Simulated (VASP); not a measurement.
# Si (P6_222) in VASP: single point with PBE

Aim: the single point of Si with PBE.

All numbers are computed with VASP 6.6.1; they aren't measurements. Logs are shortened: lines on timing, memory, paths and dates and some standing lists are left out, and cuts for length are marked.

## (1) The cell of the first run

The structure is hexagonal, space group P6_222 (No. 180). The conventional cell has a = 3.865 Å, b = 3.865 Å, c = 6.318 Å, α = 90.00°, β = 90.00°, γ = 120.00°. Within 2.9 Å of Si (site symmetry 2) lie 9 Si at 2.17 to 2.89 Å.

The cell was generated, and may not be a known phase.

## (2) Single point, PBE

File INCAR:

```
SYSTEM = Si
PREC = Accurate
ENCUT = 500
EDIFF = 1E-6
ISMEAR = 0
SIGMA = 0.1
LREAL = .FALSE.
LASPH = .TRUE.
NELM = 120
ALGO = Normal
ISIF = 2
LWAVE = .FALSE.
LCHARG = .TRUE.
GGA = PE
LELF = .TRUE.
LVHAR = .TRUE.
NBANDS = 21
GGA_COMPAT = .FALSE.
```

File KPOINTS:

```
Automatic mesh
0
G
  6 6 4
  0 0 0
```

File POSCAR:

```
Si
1.0
    3.8647506600      0.0000000000      0.0000000000
   -1.9323753300      3.3469722500      0.0000000000
    0.0000000000      0.0000000000      6.3175297500
Si
6
Direct
    0.1620798500      0.8379201500      0.8333333300
    0.1620798500      0.3241597000      0.5000000000
    0.6758403000      0.8379201500      0.1666666700
    0.8379201500      0.1620798500      0.8333333300
    0.8379201500      0.6758403000      0.5000000000
    0.3241597000      0.1620798500      0.1666666700
```

Potentials or basis: VASP PAW PBE potentials, release 64 (Si).

Started as:

```bash
$ cat potpaw_PBE.64/Si/POTCAR > POTCAR
$ mpirun -np 1 vasp_std > vasp.out
```

OUTCAR:

```text
SYSTEM = Si
   PREC = Accurate
   ENCUT = 500
   EDIFF = 1E-6
   ISMEAR = 0
   LREAL = .FALSE.
   LASPH = .TRUE.
   NELM = 120
   ISIF = 2
   GGA = PE

 ion  position               nearest neighbor table
   1  0.162  0.838  0.833-   4 2.17   4 2.26   4 2.26   5 2.37   6 2.37   2 2.82   3 2.82   2 2.89
                             3 2.89
   2  0.162  0.324  0.500-   5 2.17   5 2.26   5 2.26   4 2.37   6 2.37   1 2.82   3 2.82   3 2.89
                             1 2.89
   3  0.676  0.838  0.167-   6 2.17   6 2.26   6 2.26   5 2.37   4 2.37   2 2.82   1 2.82   2 2.89
                             1 2.89
   4  0.838  0.162  0.833-   1 2.17   1 2.26   1 2.26   2 2.37   3 2.37   5 2.82   6 2.82   5 2.89
                             6 2.89
   5  0.838  0.676  0.500-   2 2.17   2 2.26   2 2.26   1 2.37   3 2.37   6 2.82   4 2.82   4 2.89
                             6 2.89
   6  0.324  0.162  0.167-   3 2.17   3 2.26   3 2.26   2 2.37   1 2.37   5 2.82   4 2.82   5 2.89
                             4 2.89

  LATTYP: Found a hexagonal cell.
 ALAT       =     3.8647506600
 C/A-ratio  =     1.6346539029

  Lattice vectors:

 A1 = (   3.8647506600,   0.0000000000,   0.0000000000)
 A2 = (  -1.9323753300,   3.3469722500,   0.0000000000)
 A3 = (   0.0000000000,   0.0000000000,   6.3175297500)

Analysis of symmetry for initial positions (statically):
=====================================================================
 Subroutine PRICEL returns:
 Original cell was already a primitive cell.

 Routine SETGRP: Setting up the symmetry group for a
 hexagonal supercell.

 Subroutine GETGRP returns: Found 12 space group operations
 (whereof  4 operations were pure point group operations)
 out of a pool of 24 trial point group operations.

The static configuration has the point symmetry D_2 .
 The point group associated with its full space group is D_6 .

Analysis of symmetry for dynamics (positions and initial velocities):
=====================================================================
 Subroutine PRICEL returns:
 Original cell was already a primitive cell.

 Routine SETGRP: Setting up the symmetry group for a
 hexagonal supercell.

 Subroutine GETGRP returns: Found 12 space group operations
 (whereof  4 operations were pure point group operations)
 out of a pool of 24 trial point group operations.

The dynamic configuration has the point symmetry D_2 .
 The point group associated with its full space group is D_6 .

 Subroutine INISYM returns: Found 12 space group operations
 (whereof  4 operations are pure point group operations),
 and found     1 'primitive' translations

----------------------------------------------------------------------------------------

                                     Primitive cell

  volume of cell :      81.7186

  direct lattice vectors                    reciprocal lattice vectors
     3.864750660  0.000000000  0.000000000     0.258748905  0.149388750  0.000000000
    -1.932375330  3.346972250  0.000000000     0.000000000  0.298777500  0.000000000
     0.000000000  0.000000000  6.317529750     0.000000000  0.000000000  0.158289718

  length of vectors
     3.864750660  3.864750659  6.317529750     0.298777500  0.298777500  0.158289718

  position of ions in fractional coordinates (direct lattice)
     0.162079850  0.837920150  0.833333330
     0.162079850  0.324159700  0.500000000
     0.675840300  0.837920150  0.166666670
     0.837920150  0.162079850  0.833333330
     0.837920150  0.675840300  0.500000000
     0.324159700  0.162079850  0.166666670

  ion indices of the primitive-cell ions
   primitive index   ion index
                 1           1
                 2           2
                 3           3
                 4           4
                 5           5
                 6           6

----------------------------------------------------------------------------------------

 KPOINTS: Automatic mesh

Automatic generation of k-mesh.
 Grid dimensions read from file:
 generate k-points for:    6    6    4

 Generating k-lattice:

  Cartesian coordinates                     Fractional coordinates (reciprocal lattice)
     0.043124817  0.024898125  0.000000000     0.166666667  0.000000000  0.000000000
     0.000000000  0.049796250  0.000000000     0.000000000  0.166666667  0.000000000
     0.000000000  0.000000000  0.039572429     0.000000000  0.000000000  0.250000000

  Length of vectors
     0.049796250  0.049796250  0.039572429

  Shift w.r.t. Gamma in fractional coordinates (k-lattice)
     0.000000000  0.000000000  0.000000000

 Subroutine IBZKPT returns following result:
 ===========================================

 Found     21 irreducible k-points:

 Following reciprocal coordinates:
            Coordinates               Weight
  0.000000  0.000000  0.000000      1.000000
  0.166667  0.000000  0.000000      6.000000
  0.333333 -0.000000  0.000000      6.000000
  0.500000  0.000000  0.000000      3.000000
  0.166667  0.166667  0.000000      6.000000
  0.333333  0.166667  0.000000     12.000000
[... 13 lines left out ...]
  0.333333  0.166667  0.500000     12.000000
  0.333333  0.333333  0.500000      2.000000
   k-points           NKPTS =     21   k-points in BZ     NKDIM =     21   number of bands    NBANDS=     21
   number of dos      NEDOS =    301   number of ions     NIONS =      6
   total plane-waves  NPLWV =  37632
   dimension x,y,z NGX =    28 NGY =   28 NGZ =   48
   dimension x,y,z NGXF=    56 NGYF=   56 NGZF=   96
   ions per type =               6
   NGX,Y,Z   is equivalent  to a cutoff of  12.04, 12.04, 12.63 a.u.
   NGXF,Y,Z  is equivalent  to a cutoff of  24.09, 24.09, 25.26 a.u.
 SYSTEM =  Si
   PREC   = accura    normal or accurate (medium, high low for compatibility)
   ISTART =      0    job   : 0-new  1-cont  2-samecut
   ICHARG =      2    charge: 1-file 2-atom 10-const
   ISPIN  =      1    spin polarized calculation?
   LNONCOLLINEAR =      F non collinear calculations
   LSORBIT =      F    spin-orbit coupling
   LASPH  =      T    aspherical Exc in radial PAW
   ENCUT  =  500.0 eV  36.75 Ry    6.06 a.u.   7.05  7.05 11.52*2*pi/ulx,y,z
   NELM   =    120;   NELMIN=  2; NELMDL= -5     # of ELM steps
   EDIFF  = 0.1E-05   stopping-criterion for ELM
   LREAL  =      F    real-space projection
[... 7 lines left out ...]
   TEBEG  =    0.0;   TEEND  =   0.0 temperature during run
   PSTRESS=    0.0 pullay stress
   NELECT =      24.0000    total number of electrons
   NUPDOWN=      -1.0000    fix difference up-down
   EMIN   =  10.00;   EMAX   =-10.00  energy-range for DOS
   EFERMI =   0.00;   METHOD = LEGACY
   ISMEAR =     0;   SIGMA  =   0.10  broadening in eV -4-tet -1-fermi 0-gaus
   EFERMI_NEDOS =   21; number of points for ismear=-14 and -15
   IALGO  =     38    algorithm
   IMIX   =      4    mixing-type and parameters
     AMIX     =   0.40;   BMIX     =  1.00
     AMIX_MAG =   1.60;   BMIX_MAG =  1.00
  volume/ion in A,a.u.               =      13.62        91.91
  Fermi-wavevector in a.u.,A,eV,Ry     =   1.088191  2.056382 16.111457  1.184159
  Thomas-Fermi vector in A             =   2.224367
   LORBIT       =      0    0 simple, 1 ext, 2 COOP (PROOUT), +10 PAW based schemes
   GGA     = PE    functional components
   LHFCALC =     F    Hartree Fock is set to
   AEXX    =    0.0000 exact exchange contribution
   IVDW    =     0    specifies the selected vdW correction
   LEPSILON=     F    determine dielectric tensor
   LRPA    =     F    only Hartree local field effects (RPA)
 non-spin polarized calculation
 Gauss-broadening in eV      SIGMA  =   0.10
  energy-cutoff  :      500.00
  volume of cell :       81.72
 maximum number of plane-waves:      2085
   NGX = 15   NGY = 15   NGZ = 23

 number of electron      23.9999999 magnetization

 Free energy of the ion-electron system (eV)
  ---------------------------------------------------
  ext. energy  EPLUGINS =         0.00000000
  ---------------------------------------------------
  free energy    TOTEN  =       -27.09880367 eV

  energy without entropy =      -27.08739337  energy(sigma->0) =      -27.09309852

 E-fermi :  10.6802     XC(G=0): -11.2083

 val. band max:       10.6606792374   @ k =   0.3333   0.1667   0.5000
 cond. band min:      10.7624416173   @ k =   0.1667   0.0000   0.5000
 fundamental gap:      0.1017623799
 Fermi energy:        10.6801811364

 k-point     1 :       0.0000    0.0000    0.0000
  band No.  band energies     occupation
      1      -4.6624      2.00000
      2      -1.1582      2.00000
      3      -1.1582      2.00000
      4       5.6430      2.00000
      5       7.0376      2.00000
      6       7.0376      2.00000
[... 13 lines left out ...]
     20      13.7208      0.00000
     21      14.7862      0.00000

 k-point     2 :       0.1667    0.0000    0.0000
  band No.  band energies     occupation
      1      -4.3306      2.00000
      2      -0.8719      2.00000
      3      -0.8367      2.00000
      4       3.7566      2.00000
      5       5.5926      2.00000
      6       5.8803      2.00000
[... 13 lines left out ...]
     20      14.8161      0.00000
     21      16.3564      0.00000

 k-point     3 :       0.3333   -0.0000    0.0000
  band No.  band energies     occupation
      1      -3.3689      2.00000
      2      -0.2736      2.00000
      3       0.1047      2.00000
      4       1.3735      2.00000
      5       3.6334      2.00000
      6       4.4130      2.00000
[... 13 lines left out ...]
     20      16.2345      0.00000
     21      17.3764      0.00000
[... 385 lines left out ...]
 k-point    20 :       0.3333    0.1667    0.5000
  band No.  band energies     occupation
      1      -1.8281      2.00000
      2      -1.4873      2.00000
      3       0.3361      2.00000
      4       1.2606      2.00000
      5       2.8557      2.00000
      6       3.8317      2.00000
[... 13 lines left out ...]
     20      17.7292      0.00000
     21      18.0553      0.00000

 k-point    21 :       0.3333    0.3333    0.5000
  band No.  band energies     occupation
      1      -0.8942      2.00000
      2      -0.8942      2.00000
      3      -0.1865      2.00000
      4       1.2060      2.00000
      5       1.2060      2.00000
      6       2.8882      2.00000
[... 13 lines left out ...]
     20      18.3963      0.00000
     21      18.3991      0.00000

------------------------ aborting loop because EDIFF is reached ----------------------------------------

  FORCE on cell =-STRESS in cart. coord.  units (eV):
  Direction    XX          YY          ZZ          XY          YZ          ZX
  --------------------------------------------------------------------------------------
  -------------------------------------------------------------------------------------
  Total       22.0898117     22.0898117     13.8080777     -0.0000000      0.0000000     -0.0000000
  in kB      433.0935433    433.0935431    270.7216049     -0.0000000      0.0000000     -0.0000000
  external PRESSURE =     378.9695638 kB  Pullay stress =       0.0000000 kB

 VOLUME and BASIS-vectors are now :
 -----------------------------------------------------------------------------
  energy-cutoff  :      500.00
  volume of cell :       81.72
      direct lattice vectors                 reciprocal lattice vectors
     3.864750660  0.000000000  0.000000000     0.258748905  0.149388750  0.000000000
    -1.932375330  3.346972250  0.000000000     0.000000000  0.298777500  0.000000000
     0.000000000  0.000000000  6.317529750     0.000000000  0.000000000  0.158289718

 POSITION                                       TOTAL-FORCE (eV/Angst)
 -----------------------------------------------------------------------------------
     -0.99278      2.80450      5.26461         1.422379     -0.821211     -0.000000
     -0.00000      1.08495      3.15876         0.000000      1.642422      0.000000
      0.99278      2.80450      1.05292        -1.422379     -0.821211      0.000000
      2.92515      0.54248      5.26461        -1.422379      0.821211     -0.000000
      1.93238      2.26202      3.15876         0.000000     -1.642422      0.000000
      0.93960      0.54248      1.05292         1.422379      0.821211     -0.000000
 -----------------------------------------------------------------------------------
    total drift:                               -0.000000      0.000000      0.000003

  FREE ENERGIE OF THE ION-ELECTRON SYSTEM (eV)
  ---------------------------------------------------
  free  energy   TOTEN  =       -27.0988036663 eV

  energy  without entropy=      -27.0873933712  energy(sigma->0) =      -27.09309852
```

Run time: 39 s. Hardware: 1 thread of Intel Xeon 8481C, shared host; peak memory 0.18 GiB.

What came out:

- Free energy: -27.0988 eV
- Pressure: 37.9 GPa
- Largest force: 1.642 eV/Å
- Band gap on the k mesh: zero (bands 12 and 13 overlap by 1.79 eV)

Forces in eV/Å, atoms in the order of the input:
```
Si   1.422 -0.821  0.000
Si   0.000  1.642  0.000
Si  -1.422 -0.821  0.000
Si  -1.422  0.821  0.000
Si   0.000 -1.642  0.000
Si   1.422  0.821  0.000
```

Caveat: the stress differs along the axes, from 27 to 43 GPa; forces of over 1 eV/Å act on the atoms, so gaps and moduli don't describe the material at rest.

The gap in the log of VASP goes by the Fermi energy; the results here count the filled bands.